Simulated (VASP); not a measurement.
ZnS:

```
CELL_PARAMETERS angstrom
3.97429 0.00000 0.00000
-1.98715 3.44184 0.00000
0.00000 0.00000 6.01114
ATOMIC_POSITIONS crystal
Zn 0.33333 0.66667 0.25000
Zn 0.66667 0.33333 0.75000
S 0.66667 0.33333 0.25000
S 0.33333 0.66667 0.75000
```

* Program: VASP 6.6.1
* Task: relaxation of cell and atoms
* Functional: LDA
* Potentials or basis: VASP PAW LDA potentials, release 64 (Zn, S)
* Cutoff: 600 eV
* k mesh: 6 × 6 × 4
* Occupations: fermi-dirac, width 0.02 eV
* Spin: no spin polarisation

At the start: pressure -5.5 GPa; volume 20.56 Å³/atom.

Task: Where does the relaxation end?

Result: Over 20 steps the energy falls by 34.2 meV/atom and the volume is 18.54 Å³/atom (-9.8 %); space group P6_3/mmc (No. 194, to 0.1 Å) before and after.

Step by step:
```
step  energy change (eV)  largest force (eV/Å)  pressure (GPa)  volume (Å³)
   1              0.0000                0.0000           -5.53        82.23
   2             -0.0797                0.0000            2.98        74.06
   3             -0.1066                0.0000            0.37        76.62
   4             -0.1057                0.0000           -0.88        77.10
   5             -0.1064                0.0000           -0.42        76.84
   6             -0.1066                0.0000           -0.40        76.73
   7             -0.1170                0.0000           -0.33        76.17
   8             -0.1357                0.0000            0.07        74.44
   9             -0.1365                0.0000            0.26        73.89
  10             -0.1366                0.0000            0.28        73.99
  11             -0.1366                0.0000            0.24        74.05
  12             -0.1362                0.0000           -0.55        74.51
  13             -0.1367                0.0000            0.07        74.24
  14             -0.1367                0.0000           -0.09        74.27
  15             -0.1367                0.0000           -0.05        74.25
  16             -0.1367                0.0000           -0.05        74.25
  17             -0.1367                0.0000           -0.04        74.24
  18             -0.1367                0.0000            0.00        74.16
  19             -0.1367                0.0000            0.08        74.14
  20             -0.1367                0.0000            0.01        74.16
```

Final structure:
```cif
data_structure
_symmetry_space_group_name_H-M 'P 1'
_symmetry_Int_Tables_number 1
_cell_length_a 3.9099
_cell_length_b 3.9099
_cell_length_c 5.6016
_cell_angle_alpha 90.000
_cell_angle_beta 90.000
_cell_angle_gamma 120.000
_cell_volume 74.16
loop_
_atom_site_label
_atom_site_type_symbol
_atom_site_fract_x
_atom_site_fract_y
_atom_site_fract_z
_atom_site_occupancy
Zn1 Zn 0.33333 0.66667 0.25000 1
Zn2 Zn 0.66667 0.33333 0.75000 1
S1 S 0.66667 0.33333 0.25000 1
S2 S 0.33333 0.66667 0.75000 1
```

The LDA cell relaxation behind this (4 atoms in its input) took 2.4 min of wall time on one MPI rank of Intel Xeon 6975P-C (Granite Rapids). Launch command: `mpirun -np 1 vasp_std > vasp.out`. The host was shared with other jobs.
